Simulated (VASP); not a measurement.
# AcC (P-6m2) in VASP: further runs, part 2 of 2

VASP 6.6.1. Earlier steps stand in the parts before.

### Step 4. Single point, r2SCAN (22.72 Å³/atom)

This run uses another cell than the first one, of 22.72 Å³/atom.

File POSCAR:

```
AcC
1.0
    3.8994930795     -0.0000000001      0.0000000000
   -1.9497465397      3.3770600687      0.0000000000
    0.0000000000      0.0000000000      3.4498880344
Ac C
1 1
Direct
    0.0000000000      0.0000000000      0.0000000000
    0.6666666667      0.3333333333      0.5000000000
```

File INCAR.step1:

```
SYSTEM = AcC
PREC = Accurate
ENCUT = 520
ISMEAR = 0
SIGMA = 0.05
LREAL = .FALSE.
LASPH = .TRUE.
NELM = 100
NBANDS = 14
GGA = PE
ALGO = Normal
EDIFF = 1E-4
LWAVE = .TRUE.
LCHARG = .FALSE.
```

File INCAR.step2:

```
SYSTEM = AcC
PREC = Accurate
ENCUT = 520
EDIFF = 1E-6
ISMEAR = 0
SIGMA = 0.05
LREAL = .FALSE.
LASPH = .TRUE.
NELM = 100
ALGO = Normal
ISIF = 2
LWAVE = .FALSE.
LCHARG = .FALSE.
METAGGA = R2SCAN
LMIXTAU = .TRUE.
NBANDS = 14
ISTART = 1
```

File KPOINTS:

```
Automatic mesh
0
G
  10 10 10
  0 0 0
```

Potentials or basis: VASP PAW PBE potentials, release 64 (Ac, C).

The run is started by

```console
> cat potpaw_PBE.64/Ac/POTCAR potpaw_PBE.64/C/POTCAR > POTCAR
> cp INCAR.step1 INCAR
> mpirun -np 1 vasp_std > vasp.out
> cp INCAR.step2 INCAR
> mpirun -np 1 vasp_std > vasp.out
```

OUTCAR:

```text
SYSTEM = AcC
   PREC = Accurate
   ENCUT = 520
   EDIFF = 1E-6
   ISMEAR = 0
   LREAL = .FALSE.
   LASPH = .TRUE.
   NELM = 100
   ISIF = 2
   METAGGA = R2SCAN
   ISTART = 1

 ion  position               nearest neighbor table
   1  0.000  0.000  0.000-   2 2.84   2 2.84   2 2.84   2 2.84   2 2.84   2 2.84
   2  0.667  0.333  0.500-   1 2.84   1 2.84   1 2.84   1 2.84   1 2.84   1 2.84

  LATTYP: Found a hexagonal cell.
 ALAT       =     3.8994930795
 C/A-ratio  =     0.8847016687

  Lattice vectors:

 A1 = (   3.8994930795,  -0.0000000001,   0.0000000000)
 A2 = (  -1.9497465397,   3.3770600687,   0.0000000000)
 A3 = (   0.0000000000,   0.0000000000,   3.4498880344)

Analysis of symmetry for initial positions (statically):
=====================================================================
 Subroutine PRICEL returns:
 Original cell was already a primitive cell.

 Routine SETGRP: Setting up the symmetry group for a
 hexagonal supercell.

 Subroutine GETGRP returns: Found 12 space group operations
 (whereof 12 operations were pure point group operations)
 out of a pool of 24 trial point group operations.

The static configuration has the point symmetry D_3h.

Analysis of symmetry for dynamics (positions and initial velocities):
=====================================================================
 Subroutine PRICEL returns:
 Original cell was already a primitive cell.

 Routine SETGRP: Setting up the symmetry group for a
 hexagonal supercell.

 Subroutine GETGRP returns: Found 12 space group operations
 (whereof 12 operations were pure point group operations)
 out of a pool of 24 trial point group operations.

The dynamic configuration has the point symmetry D_3h.

 Subroutine INISYM returns: Found 12 space group operations
 (whereof 12 operations are pure point group operations),
 and found     1 'primitive' translations

----------------------------------------------------------------------------------------

                                     Primitive cell

  volume of cell :      45.4310
[... 114 lines left out ...]
   METAGGA = R2SCAN    functional components
   LHFCALC =     F    Hartree Fock is set to
   AEXX    =    0.0000 exact exchange contribution
   IVDW    =     0    specifies the selected vdW correction
   LEPSILON=     F    determine dielectric tensor
   LRPA    =     F    only Hartree local field effects (RPA)
 non-spin polarized calculation
 Gauss-broadening in eV      SIGMA  =   0.05
  energy-cutoff  :      520.00
  volume of cell :       45.43
 maximum number of plane-waves:      1243
 NGX is ok and might be reduce to    30
   NGX = 15   NGY = 15   NGZ = 13

 number of electron      14.9999999 magnetization

 Free energy of the ion-electron system (eV)
  ---------------------------------------------------
  ext. energy  EPLUGINS =         0.00000000
  ---------------------------------------------------
  free energy    TOTEN  =       -77.31045205 eV

  energy without entropy =      -77.30585769  energy(sigma->0) =      -77.30815487

 E-fermi :   6.2565     XC(G=0): -10.9119

 val. band max:        6.2493968156   @ k =   0.5000   0.0000   0.3000
 cond. band min:       6.2685046668   @ k =   0.4000   0.0000   0.0000
 fundamental gap:      0.0191078513
 Fermi energy:         6.2565297637

 k-point     1 :       0.0000    0.0000    0.0000
  band No.  band energies     occupation
      1     -29.0301      2.00000
      2      -7.9154      2.00000
      3      -7.9154      2.00000
      4      -7.5153      2.00000
      5      -3.4810      2.00000
      6       5.4695      2.00000
      7       5.4695      2.00000
      8       6.7128      0.00000
      9       7.4851      0.00000
     10       8.6001      0.00000
     11      11.6631      0.00000
     12      11.6631      0.00000
     13      13.2431      0.00000
     14      13.2431      0.00000
[... 377 lines left out ...]
      1     -28.9145      2.00000
      2      -9.4853      2.00000
      3      -8.3363      2.00000
      4      -7.5631      2.00000
      5      -1.8290      2.00000
      6       4.2209      2.00000
      7       6.0302      2.00000
      8       6.4030      0.00003
      9       7.8775      0.00000
     10      10.7701      0.00000
     11      11.7546      0.00000
     12      12.2390      0.00000
     13      12.6115      0.00000
     14      13.5481      0.00000

 [... further k-points ...]
[... 5 lines left out ...]
  --------------------------------------------------------------------------------------
  -------------------------------------------------------------------------------------
  Total       -0.7034341     -0.7034341     -0.7194273      0.0000000     -0.0000000     -0.0000000
  in kB      -24.8074480    -24.8074480    -25.3714647      0.0000000     -0.0000000     -0.0000000
  external PRESSURE =     -24.9954535 kB  Pullay stress =       0.0000000 kB

 VOLUME and BASIS-vectors are now :
 -----------------------------------------------------------------------------
  energy-cutoff  :      520.00
  volume of cell :       45.43
      direct lattice vectors                 reciprocal lattice vectors
     3.899493080 -0.000000000  0.000000000     0.256443589  0.148057775  0.000000000
    -1.949746540  3.377060069  0.000000000     0.000000000  0.296115550  0.000000000
     0.000000000  0.000000000  3.449888034     0.000000000  0.000000000  0.289864480

 POSITION                                       TOTAL-FORCE (eV/Angst)
 -----------------------------------------------------------------------------------
      0.00000      0.00000      0.00000        -0.000000      0.000000      0.000000
      1.94975      1.12569      1.72494         0.000000     -0.000000      0.000000
 -----------------------------------------------------------------------------------
    total drift:                               -0.000000      0.000000      0.000000

  FREE ENERGIE OF THE ION-ELECTRON SYSTEM (eV)
  ---------------------------------------------------
  free  energy   TOTEN  =       -77.3104520535 eV

  energy  without entropy=      -77.3058576946  energy(sigma->0) =      -77.30815487
```

OUTCAR.step1:

```text
SYSTEM = AcC
   PREC = Accurate
   ENCUT = 520
   ISMEAR = 0
   LREAL = .FALSE.
   LASPH = .TRUE.
[... 631 lines left out ...]
      0.00000      0.00000      0.00000        -0.000000      0.000000      0.000000
      1.94975      1.12569      1.72494         0.000000      0.000000      0.000000
 -----------------------------------------------------------------------------------
    total drift:                               -0.000000      0.000000      0.000000

  FREE ENERGIE OF THE ION-ELECTRON SYSTEM (eV)
  ---------------------------------------------------
  free  energy   TOTEN  =       -11.7755942935 eV

  energy  without entropy=      -11.7705063048  energy(sigma->0) =      -11.77305030
```

OSZICAR.step1:

```text
N       E                     dE             d eps       ncg     rms          rms(c)
DAV:   1     0.116614347743E+03    0.11661E+03   -0.58744E+03  2352   0.953E+02
DAV:   2    -0.109733398918E+01   -0.11771E+03   -0.11236E+03  2552   0.237E+02
DAV:   3    -0.128093394443E+02   -0.11712E+02   -0.11303E+02  4008   0.767E+01
DAV:   4    -0.132503239995E+02   -0.44098E+00   -0.43327E+00  3564   0.153E+01
DAV:   5    -0.132776569603E+02   -0.27333E-01   -0.27311E-01  4004   0.296E+00    0.136E+01
DAV:   6    -0.117375477085E+02    0.15401E+01   -0.61955E+00  3432   0.118E+01    0.103E+01
DAV:   7    -0.117912054532E+02   -0.53658E-01   -0.90293E-01  3734   0.608E+00    0.604E+00
DAV:   8    -0.117941291869E+02   -0.29237E-02   -0.24394E-01  3838   0.243E+00    0.777E-01
DAV:   9    -0.117748770793E+02    0.19252E-01   -0.92871E-02  3888   0.137E+00    0.174E-01
DAV:  10    -0.117755026563E+02   -0.62558E-03   -0.45003E-03  3016   0.423E-01    0.906E-02
DAV:  11    -0.117755942935E+02   -0.91637E-04   -0.31702E-04  3634   0.111E-01
   1 F= -.11775594E+02 E0= -.11773050E+02  d E =-.508799E-02
```

It took 98 s on 1 thread of Intel Xeon 6975P-C (Granite Rapids), shared host; peak memory 0.22 GiB.

Results:

```
Free energy            : -77.3105 eV
Pressure               : -2.5 GPa
Band gap on the k mesh : zero (an odd number of electrons rules out a gap without spin polarisation)
```

Caveat: the PAW data sets were made with another functional, which shifts forces and pressure a little; spin-orbit coupling is left out, which moves the levels of the heavy elements; an odd number of electrons without spin polarisation forces a metal; a magnetic or distorted state may lie lower.

### Step 5. The runs side by side

| level | cell | k mesh | gap on the mesh (eV) | pressure (GPa) |
| --- | --- | --- | --- | --- |
| r2SCAN | a = 3.835, b = 3.835, c = 3.430 Å, angles 90.0, 90.0, 120.0°, 2 atoms | 10 × 10 × 10 | none | 0.1 |
| PBE | a = 3.907, b = 3.907, c = 3.813 Å, angles 90.0, 90.0, 120.0°, 2 atoms | 6 × 6 × 6 | none | -8.6 |
| r2SCAN | a = 3.899, b = 3.899, c = 3.450 Å, angles 90.0, 90.0, 120.0°, 2 atoms | 10 × 10 × 10 | none | -2.5 |

Alike in all rows: task single point; potentials or basis VASP PAW PBE potentials, release 64 (Ac, C); no spin polarisation; cutoff (eV) 520; smearing gaussian 0.05 eV.

Caveats: spin-orbit coupling is left out, which moves the levels of the heavy elements; an odd number of electrons without spin polarisation forces a metal; a magnetic or distorted state may lie lower; the PAW data sets were made with another functional, which shifts forces and pressure a little (at least some runs); the stress differs along the axes, from -16 to -5 GPa (at least some runs).

Total energies depend on the potentials used, so only differences within one code and one set of settings carry meaning.

The gap in the log of VASP goes by the Fermi energy; the results here count the filled bands.